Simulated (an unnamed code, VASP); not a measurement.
One calculation of H4C, two programs

```
CELL_PARAMETERS angstrom
-2.47892 2.47892 2.47892
2.47892 -2.47892 2.47892
2.47892 2.47892 -2.47892
ATOMIC_POSITIONS crystal
H 0.00000 0.00000 0.74631
H 0.74631 0.00000 0.00000
H 0.00000 0.74631 0.00000
H 0.25369 0.25369 0.25369
C 0.02521 0.02521 0.00000
```

Change from the starting cell: all C atoms moved +0.125 Å, as atom 5 along Cartesian [0 0 1].

Alike in both runs: task single point; functional LDA; k mesh 6 × 6 × 6; occupations gaussian, width 0.05 eV; no spin polarisation.

|  | VASP | unnamed code |
| --- | --- | --- |
| version | VASP 6.6.1 | unnamed code |
| potentials or method | VASP PAW LDA potentials, release 64 (H, C) | scalar-relativistic, plane waves, PAW |
| plane-wave cutoff (eV) | 600 | 420 |
| valence electrons in the cell | 8 | 8 |

VASP gave:

```
gap on the k mesh at the Fermi level (eV)                     : 6.44
least direct gap on the mesh (eV)                             : 6.44
pressure (GPa)                                                : 1.4
traceless stress, the component that is largest in VASP (GPa) : 7.71
rms of the force components (eV/Å)                            : 2.006
```

Which values does the unnamed code return?

gap on the k mesh at the Fermi level (eV): 6.44; least direct gap on the mesh (eV): 6.44; pressure (GPa): 1.4; traceless stress, the component that is largest in VASP (GPa): 7.74; rms of the force components (eV/Å): 2.012.

LDA's correlation is that of Perdew and Zunger in VASP and of Perdew and Wang (1992) in the unnamed code. Atom by atom the forces differ by 0.020 eV/Å (rms over components).

Run times:

- unnamed code: 1.2 s of wall time on 1 thread (processor not recorded), started by `dft run input.yaml --threads 1 --pin off --max-ram 1228MiB --backend cpu --events-out ev --progress --plain --runs-dir out`.

Each time is that of a single run on a shared host, so it is rough. A time includes anything else that the run computed. The unnamed code was a development build.
